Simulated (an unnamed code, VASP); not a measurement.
**One calculation of P, two programs**

```
P
1.0
     3.64384    0.00000    0.00000
     0.00000    3.64384    0.00000
     0.00000    0.00000    3.65850
P
3
Cartesian
  0.0000 1.8219 1.8292
  1.8219 0.0000 1.8292
  1.8219 1.8219 0.0000
```

Alike in both runs: functional PBE; k mesh 14 × 14 × 12; occupations gaussian, width 0.1 eV; no spin polarisation.

The unnamed code relaxed the structure, and its values are those at the end. VASP's run is a single point on that final structure, the one shown.

```csv
,VASP,unnamed code
version,VASP 6.6.1,unnamed code
potentials or method,"VASP PAW PBE potentials, release 64 (P)","scalar-relativistic, plane waves, PAW"
plane-wave cutoff (eV),520,420
valence electrons in the cell,15,15
```

|  | VASP | unnamed code | unnamed code less VASP |
| --- | --- | --- | --- |
| gap on the k mesh at the Fermi level (eV) | none | none | - |
| pressure (GPa) | -0.2 | 0.0 | +0.18 |

A gap of «none» marks a metal or a gap that the smearing closes.

Time and hardware:

|  | unnamed code | VASP |
| --- | --- | --- |
| wall time | 116 s | not given |
| run on | 1 thread | 1 core |
| processor | Intel Xeon at 2.5 GHz (Skylake/Cascade Lake) | Intel Xeon 8259CL |
| launch command | `dft run input.yaml --threads 1 --pin off --max-ram 2560MiB --backend cpu --events-out ev --progress --plain --runs-dir out` | `mpirun -np 1 vasp_std > vasp.out` |

Each run was timed once on a host shared with other jobs, which can slow it. The unnamed code's time covers its whole relaxation, of 6 steps. The unnamed code was a development build. These times show the scale of the cost.
